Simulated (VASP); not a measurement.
# Ti9Si in VASP: further runs

The runs below take Ti9Si through single point, with PBE+D3(BJ).

Everything below comes from runs of VASP 6.6.1. Logs are shortened: lines on timing, memory, paths and dates and some standing lists are left out, and cuts for length are marked.

## 1. The cell of the first run

The cell holds a slab with vacuum, 10 atoms: a = 4.495 Å, b = 5.288 Å, c = 22.413 Å, α = 90.00°, β = 90.00°, γ = 115.15°.

## 2. Single point, PBE+D3(BJ)

The input, INCAR:

```
PREC = Accurate
ENCUT = 520
EDIFF = 1E-7
ISMEAR = 0
SIGMA = 0.1
LREAL = False
LASPH = True
NELM = 60
ALGO = Normal
ISIF = 2
LWAVE = False
LCHARG = False
LDIPOL = True
IDIPOL = 3
DIPOL = 0.5 0.5 0.321
GGA = PE
IVDW = 12
NBANDS = 67
```

The input, KPOINTS:

```
Automatic mesh
0
Gamma
  7 6 1
```

The input, POSCAR:

```
Ti9Si
1.0
    4.4945043382      0.0000000000      0.0000000000
   -2.2472521691      4.7862921018      0.0000000000
    0.0000000000      0.0000000000     22.4132660637
Ti Si
9 1
Direct
    0.5255594000      0.0511188000      0.1784657349
    0.8306712800      0.6613425600      0.1953093904
    0.1357831600      0.2715663200      0.2121530459
    0.3562306800      0.7124613600      0.2795276677
    0.6645445056      0.3290253357      0.2959575213
    0.9709277949      0.9415834331      0.3131009545
    0.1918593660      0.3842771862      0.3807438705
    0.5022405383      0.0046866772      0.3942145273
    0.8055868414      0.6113259178      0.4155247181
    1.3055868414      0.8613259178      0.5404507326
```

Potentials or basis: VASP PAW PBE potentials, release 64 (Ti_sv, Si).

Started as:

```
> cat potpaw_PBE.64/Ti_sv/POTCAR potpaw_PBE.64/Si/POTCAR > POTCAR
> mpirun -np 1 vasp_std > vasp.out
```

OUTCAR:

```text
PREC = Accurate
   ENCUT = 520
   EDIFF = 1E-7
   ISMEAR = 0
   LREAL = False
   LASPH = True
   NELM = 60
   ISIF = 2
   GGA = PE
   IVDW = 12
 IVDW          = 12

 ion  position               nearest neighbor table
   1  0.526  0.051  0.178-   3 2.59   3 2.59   4 2.79
   2  0.831  0.661  0.195-   5 2.76
   3  0.136  0.272  0.212-   4 2.59   1 2.59   1 2.59   6 2.76
   4  0.356  0.712  0.280-   3 2.59   6 2.61   6 2.61   7 2.76   1 2.79
   5  0.665  0.329  0.296-   8 2.69   2 2.76
   6  0.971  0.942  0.313-   7 2.61   4 2.61   4 2.61   3 2.76   9 2.79   8 2.91   8 2.91
   7  0.192  0.384  0.381-   6 2.61   9 2.61   9 2.62   4 2.76   8 2.90   8 2.91
   8  0.502  0.005  0.394-   5 2.69   7 2.90   6 2.91   7 2.91   6 2.91
   9  0.806  0.611  0.416-   7 2.61   7 2.62   6 2.79
  10  0.306  0.861  0.540-

  LATTYP: Found a base centered orthorhombic cell.
 ALAT       =     4.4945043382
 B/A-ratio  =     2.1298420211
 C/A-ratio  =     4.9868159817

  Lattice vectors:

 A1 = (   2.2472521691,  -4.7862921018,   0.0000000000)
 A2 = (   2.2472521691,   4.7862921018,   0.0000000000)
 A3 = (   0.0000000000,   0.0000000000,  22.4132660637)

Analysis of symmetry for initial positions (statically):
=====================================================================
 Subroutine PRICEL returns:
 Original cell was already a primitive cell.

 Routine SETGRP: Setting up the symmetry group for a
 base centered orthorhombic supercell.

 Subroutine GETGRP returns: Found  1 space group operations
 (whereof  1 operations were pure point group operations)
 out of a pool of  8 trial point group operations.

The static configuration has the point symmetry C_1 .

Analysis of symmetry for dynamics (positions and initial velocities):
=====================================================================
 Subroutine PRICEL returns:
 Original cell was already a primitive cell.

 Routine SETGRP: Setting up the symmetry group for a
 base centered orthorhombic supercell.

 Subroutine GETGRP returns: Found  1 space group operations
 (whereof  1 operations were pure point group operations)
 out of a pool of  8 trial point group operations.

The dynamic configuration has the point symmetry C_1 .

 Subroutine INISYM returns: Found  1 space group operations
 (whereof  1 operations are pure point group operations),
 and found     1 'primitive' translations

----------------------------------------------------------------------------------------

                                     Primitive cell

  volume of cell :     482.1544

  direct lattice vectors                    reciprocal lattice vectors
     4.494504338  0.000000000  0.000000000     0.222493945  0.104464999  0.000000000
    -2.247252169  4.786292102  0.000000000     0.000000000  0.208929998  0.000000000
     0.000000000  0.000000000 22.413266064     0.000000000  0.000000000  0.044616434

  length of vectors
     4.494504338  5.287601951 22.413266064     0.245797664  0.208929998  0.044616434

  position of ions in fractional coordinates (direct lattice)
     0.525559400  0.051118800  0.178465735
     0.830671280  0.661342560  0.195309390
     0.135783160  0.271566320  0.212153046
     0.356230680  0.712461360  0.279527668
     0.664544506  0.329025336  0.295957521
     0.970927795  0.941583433  0.313100955
     0.191859366  0.384277186  0.380743870
     0.502240538  0.004686677  0.394214527
     0.805586841  0.611325918  0.415524718
     0.305586841  0.861325918  0.540450733

  ion indices of the primitive-cell ions
   primitive index   ion index
                 1           1
                 2           2
                 3           3
                 4           4
                 5           5
                 6           6
                 7           7
                 8           8
                 9           9
                10          10

----------------------------------------------------------------------------------------

 KPOINTS: Automatic mesh

Automatic generation of k-mesh.
 Grid dimensions read from file:
 generate k-points for:    7    6    1

 Generating k-lattice:

  Cartesian coordinates                     Fractional coordinates (reciprocal lattice)
     0.031784849  0.014923571  0.000000000     0.142857143  0.000000000  0.000000000
[... 27 lines left out ...]

 WARNING: IBZKPT: internal override: KBLOWUP is changed to .FALSE.
      ... skipping the blow-up phase ...

 Subroutine IBZKPT returns following result:
 ===========================================

 Found     22 irreducible k-points:

 Following reciprocal coordinates:
            Coordinates               Weight
  0.000000  0.000000  0.000000      1.000000
  0.142857  0.000000  0.000000      2.000000
  0.285714  0.000000  0.000000      2.000000
  0.428571  0.000000  0.000000      2.000000
  0.000000  0.166667  0.000000      2.000000
  0.142857  0.166667  0.000000      2.000000
[... 14 lines left out ...]
  0.285714  0.500000  0.000000      2.000000
  0.428571  0.500000  0.000000      2.000000
   k-points           NKPTS =     22   k-points in BZ     NKDIM =     22   number of bands    NBANDS=     67
   number of dos      NEDOS =    301   number of ions     NIONS =     10
   total plane-waves  NPLWV = 241920
   dimension x,y,z NGX =    36 NGY =   40 NGZ =  168
   dimension x,y,z NGXF=    72 NGYF=   80 NGZF=  336
   ions per type =               9   1
   NGX,Y,Z   is equivalent  to a cutoff of  13.32, 12.58, 12.46 a.u.
   NGXF,Y,Z  is equivalent  to a cutoff of  26.63, 25.15, 24.92 a.u.
 SYSTEM =  unknown system
   PREC   = accura    normal or accurate (medium, high low for compatibility)
   ISTART =      0    job   : 0-new  1-cont  2-samecut
   ICHARG =      2    charge: 1-file 2-atom 10-const
   ISPIN  =      1    spin polarized calculation?
   LNONCOLLINEAR =      F non collinear calculations
   LSORBIT =      F    spin-orbit coupling
   LASPH  =      T    aspherical Exc in radial PAW
   ENCUT  =  520.0 eV  38.22 Ry    6.18 a.u.   8.36  9.83 41.67*2*pi/ulx,y,z
   NELM   =     60;   NELMIN=  2; NELMDL= -5     # of ELM steps
   EDIFF  = 0.1E-06   stopping-criterion for ELM
   LREAL  =      F    real-space projection
   EDIFFG = 0.1E-05   stopping-criterion for IOM
   NSW    =      0    number of steps for IOM
   IBRION =     -1    ionic relax: 0-MD 1-quasi-New 2-CG
   NFREE  =      0    steps in history (QN), initial steepest desc. (CG)
   ISIF   =      2    stress and relaxation
   ISYM   =      2    0-nonsym 1-usesym 2-fastsym
   POTIM  = 0.5000    time-step for ionic-motion
   TEBEG  =    0.0;   TEEND  =   0.0 temperature during run
   PSTRESS=    0.0 pullay stress
   NELECT =     112.0000    total number of electrons
   NUPDOWN=      -1.0000    fix difference up-down
   EMIN   =  10.00;   EMAX   =-10.00  energy-range for DOS
   EFERMI =   0.00;   METHOD = LEGACY
   ISMEAR =     0;   SIGMA  =   0.10  broadening in eV -4-tet -1-fermi 0-gaus
   EFERMI_NEDOS =   21; number of points for ismear=-14 and -15
   IALGO  =     38    algorithm
   IMIX   =      4    mixing-type and parameters
     AMIX     =   0.40;   BMIX     =  1.00
     AMIX_MAG =   1.60;   BMIX_MAG =  1.00
  volume/ion in A,a.u.               =      48.22       325.37
  Fermi-wavevector in a.u.,A,eV,Ry     =   1.006357  1.901739 13.779363  1.012755
  Thomas-Fermi vector in A             =   2.139094
   LORBIT       =      0    0 simple, 1 ext, 2 COOP (PROOUT), +10 PAW based schemes
   GGA     = PE    functional components
   LHFCALC =     F    Hartree Fock is set to
   AEXX    =    0.0000 exact exchange contribution
   IVDW    =    12    specifies the selected vdW correction
   LEPSILON=     F    determine dielectric tensor
   LRPA    =     F    only Hartree local field effects (RPA)
 non-spin polarized calculation
 Gauss-broadening in eV      SIGMA  =   0.10
  energy-cutoff  :      520.00
  volume of cell :      482.15
 maximum number of plane-waves:     13031
 NGX is ok and might be reduce to    36

 dipolmoment           0.000000      0.000000     -0.004190 electrons x Angstroem

 number of electron     112.0000010 magnetization

 dipolmoment           0.000000      0.000000      0.064611 electrons x Angstroem

 Free energy of the ion-electron system (eV)
  ---------------------------------------------------
  ext. energy  EPLUGINS =         0.00000000
  ---------------------------------------------------
  free energy    TOTEN  =       -68.17680124 eV

  energy without entropy =      -68.09143473  energy(sigma->0) =      -68.13411799

 E-fermi :   0.2802     XC(G=0):  -5.2310

 val. band max:        0.2646165286   @ k =  -0.1429   0.3333   0.0000
 cond. band min:       0.2815671033   @ k =   0.1429   0.1667   0.0000
 fundamental gap:      0.0169505747
 Fermi energy:         0.2801763032

 k-point     1 :       0.0000    0.0000    0.0000
  band No.  band energies     occupation
      1     -56.6062      2.00000
      2     -56.5964      2.00000
      3     -56.5210      2.00000
      4     -56.5008      2.00000
      5     -56.3555      2.00000
      6     -56.2675      2.00000
[... 1529 lines left out ...]
     66       1.1931      0.00000
     67       1.2966      0.00000

------------------------ aborting loop because EDIFF is reached ----------------------------------------

 vacuum level on the upper side and lower side of the slab       (xc-potential included)         0.112        -0.383

 Edisp (eV)   -4.15982

 E8    (eV) :    -2.0346

  FORCE on cell =-STRESS in cart. coord.  units (eV):
  Direction    XX          YY          ZZ          XY          YZ          ZX
  --------------------------------------------------------------------------------------
  -------------------------------------------------------------------------------------
  Total      -7.60849    -6.99638    -7.02207    -0.33021     0.85780    -0.08995
  in kB     -25.28268   -23.24865   -23.33402    -1.09726     2.85043    -0.29891
  external pressure =      -23.96 kB  Pullay stress =        0.00 kB

 VOLUME and BASIS-vectors are now :
 -----------------------------------------------------------------------------
  energy-cutoff  :      520.00
  volume of cell :      482.15
      direct lattice vectors                 reciprocal lattice vectors
     4.494504338  0.000000000  0.000000000     0.222493945  0.104464999  0.000000000
    -2.247252169  4.786292102  0.000000000     0.000000000  0.208929998  0.000000000
     0.000000000  0.000000000 22.413266064     0.000000000  0.000000000  0.044616434

 POSITION                                       TOTAL-FORCE (eV/Angst)
 -----------------------------------------------------------------------------------
      2.24725      0.24467      4.00000        -0.004711     -0.062980     -0.068670
      2.24725      3.16538      4.37752         0.003961     -0.244951      0.419200
      0.00000      1.29980      4.75504        -0.004570      0.089563     -0.131328
      0.00000      3.41005      6.26513         0.012952      0.155646     -0.117118
      2.24740      1.57481      6.63337        -0.003614      0.092520     -0.072878
      2.24786      4.50669      7.01761         0.011774     -0.090028     -0.021732
     -0.00125      1.83926      8.53371         0.079121     -0.090636      0.342112
      2.24679      0.02243      8.83564        -0.145038     -0.432448      1.095067
      2.24691      2.92598      9.31327         0.074794      0.597088      0.570116
     -0.56216      4.12256     12.11327        -0.024670     -0.013774     -2.014768
 -----------------------------------------------------------------------------------
    total drift:                                0.001386      0.000241      0.000108

  FREE ENERGIE OF THE ION-ELECTRON SYSTEM (eV)
  ---------------------------------------------------
  free  energy   TOTEN  =       -72.3366193281 eV

  energy  without entropy=      -72.2512528167  energy(sigma->0) =      -72.29393607

 vacuum level on the upper side and lower side of the slab         4.752         4.243
```

Run time: 25 min. Hardware: 1 thread of Intel Xeon 6975P-C (Granite Rapids), shared host; peak memory 0.81 GiB.

What came out:

| Quantity | Value |
| --- | --- |
| Free energy | -72.3366 eV |
| Largest force | 2.015 eV/Å |
| Band gap on the k mesh | zero (bands 56 and 57 overlap by 0.22 eV) |
| Dispersion energy per atom | -0.416 eV |

Forces in eV/Å, atoms in the order of the input:
```
Ti  -0.005 -0.063 -0.069
Ti   0.004 -0.245  0.419
Ti  -0.005  0.090 -0.131
Ti   0.013  0.156 -0.117
Ti  -0.004  0.093 -0.073
Ti   0.012 -0.090 -0.022
Ti   0.079 -0.091  0.342
Ti  -0.145 -0.432  1.095
Ti   0.075  0.597  0.570
Si  -0.025 -0.014 -2.015
```

## 3. Single point, PBE+D3(BJ)

The input, INCAR:

```
ALGO = Normal
DIPOL = 0.5 0.5 0.321
EDIFF = 1E-6
ENCUT = 520
GGA = PE
IDIPOL = 3
ISIF = 2
ISMEAR = 0
IVDW = 12
LASPH = True
LCHARG = True
LDIPOL = True
LELF = True
LREAL = False
LVACPOTAV = True
LVHAR = True
LWAVE = False
NBANDS = 67
NELM = 100
PREC = Accurate
SIGMA = 0.1
```

The input, KPOINTS:

```
k-points
0
Gamma
  7 6 1
```

POSCAR: that of step 2 with these lines changed.

```diff
@@ -17,2 +17,2 @@
     0.8055868414      0.6113259178      0.4155247181
-    1.3055868414      0.8613259178      0.5404507326
+    1.5555868414      0.6113259178      0.5404507326
```

Potentials or basis: VASP PAW PBE potentials, release 64 (Ti_sv, Si).

Started as:

```
> cat potpaw_PBE.64/Ti_sv/POTCAR potpaw_PBE.64/Si/POTCAR > POTCAR
> mpirun -np 1 vasp_std > vasp.out
```

It took 21 min on 1 thread of Intel Xeon 6975P-C (Granite Rapids), shared host; peak memory 0.81 GiB.

It converged, with:

```
Free energy                : -72.4612 eV
Largest force              : 1.945 eV/Å
Band gap on the k mesh     : zero (bands 56 and 57 overlap by 0.19 eV)
Dispersion energy per atom : -0.414 eV
```

Forces in eV/Å, atoms in the order of the input:
```
Ti   0.001 -0.052 -0.059
Ti  -0.007 -0.248  0.401
Ti  -0.004  0.102 -0.133
Ti   0.023  0.188 -0.079
Ti  -0.034  0.064 -0.081
Ti   0.005 -0.081  0.050
Ti   0.187  0.000  0.456
Ti   0.118 -0.207  0.799
Ti  -0.247  0.376  0.584
Si  -0.042 -0.142 -1.939
```

Levels at points of the mesh, in eV from the Fermi level:
```tsv
k point	band 54	band 55	band 56	band 57	band 58	band 59
(0.00, 0.00, 0.00)	-0.07	0.01	0.12	0.18	0.33	0.40
(0.00, 0.50, 0.00)	-0.42	-0.23	-0.19	0.05	0.15	0.61
```

## 4. Single point, PBE+D3(BJ)

The input, INCAR:

```
SYSTEM = Ti9Si
PREC = Accurate
ENCUT = 520
EDIFF = 1E-7
ISMEAR = 0
SIGMA = 0.1
LREAL = .FALSE.
LASPH = .TRUE.
NELM = 80
ALGO = Normal
ISIF = 2
LWAVE = .FALSE.
LCHARG = .FALSE.
LDIPOL = .TRUE.
IDIPOL = 3
DIPOL = 0.5 0.5 0.321
GGA = PE
IVDW = 12
NBANDS = 67
```

The input, KPOINTS:

```
Automatic mesh
0
G
  7 6 1
  0 0 0
```

POSCAR: that of step 3 with these lines changed.

```diff
@@ -17,2 +17,2 @@
     0.8055868414      0.6113259178      0.4155247181
-    1.5555868414      0.6113259178      0.5404507326
+    1.3055868414      1.3613259178      0.5404507326
```

Started as:

```
> cat potpaw_PBE.64/Ti_sv/POTCAR potpaw_PBE.64/Si/POTCAR > POTCAR
> mpirun -np 1 vasp_std > vasp.out
```

Wall time 26 min (1 thread of Intel Xeon 6975P-C (Granite Rapids), shared host); peak memory 0.81 GiB.

It converged, with:

- Free energy: -72.4772 eV
- Largest force: 2.153 eV/Å
- Band gap on the k mesh: zero (bands 56 and 57 overlap by 0.19 eV)
- Dispersion energy per atom: -0.417 eV

Forces in eV/Å, atoms in the order of the input:
```
Ti   0.002 -0.027 -0.066
Ti   0.001 -0.249  0.390
Ti  -0.010  0.093 -0.148
Ti   0.008  0.196 -0.109
Ti  -0.039  0.060 -0.082
Ti   0.005 -0.181 -0.010
Ti   0.148 -0.033  0.721
Ti   0.016  0.041  0.881
Ti  -0.180 -0.029  0.570
Si   0.050  0.130 -2.148
```

Levels at points of the mesh, in eV from the Fermi level:
```tsv
k point	band 53	band 54	band 55	band 56	band 57	band 58	band 59	band 60
(0.00, 0.00, 0.00)	-0.57	-0.07	0.01	0.12	0.31	0.32	0.43	0.53
(0.00, 0.50, 0.00)	-0.66	-0.42	-0.31	-0.23	0.08	0.09	0.64	0.64
```

## 5. Overview

| cell | gap on the mesh (eV) | largest force (eV/Å) |
| --- | --- | --- |
| as given, atomic positions A | none | 2.01 |
| as given, atomic positions B | none | 1.94 |
| as given, atomic positions C | none | 2.15 |

Alike in all rows: task single point; level PBE+D3(BJ); potentials or basis VASP PAW PBE potentials, release 64 (Ti_sv, Si); no spin polarisation; k mesh 7 × 6 × 1; cutoff (eV) 520; smearing gaussian 0.1 eV.

Total energies depend on the potentials used, so only differences within one code and one set of settings carry meaning.
